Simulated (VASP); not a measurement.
AlTc12, 13 atoms in the cell. The cell holds a slab with vacuum, 13 atoms: a = 5.480 Å, b = 5.480 Å, c = 15.395 Å, α = 90.00°, β = 90.00°, γ = 60.00°. 

```yaml
Program: VASP 6.6.1
Task: single point
Functional: PBE
Potentials_or_basis: VASP PAW PBE potentials, release 64 (Tc_pv, Al)
Cutoff: 520 eV
k_mesh: 4 × 4 × 1
Occupations: gaussian, width 0.1 eV
Spin: no spin polarisation
Dipole_correction: no
Further_INCAR_settings: ALGO = Normal; EDIFF = 1e-06; NBANDS = 92
```

Potentials or basis: VASP PAW PBE potentials, release 64 (Tc_pv, Al).

Command:

```console
$ cat potpaw_PBE.64/Tc_pv/POTCAR potpaw_PBE.64/Al/POTCAR > POTCAR
$ mpirun -np 1 vasp_std > vasp.out
```

Hardware: 1 thread of Intel(R) Xeon(R) Processor (Emerald Rapids), with other jobs on the host.

Question: Estimate the wall time of this run.

Answer: Wall time 15 min on 1 thread of Intel(R) Xeon(R) Processor (Emerald Rapids) (shared host), peak memory 0.63 GiB. Counts: scf iterations 27, k points 10.
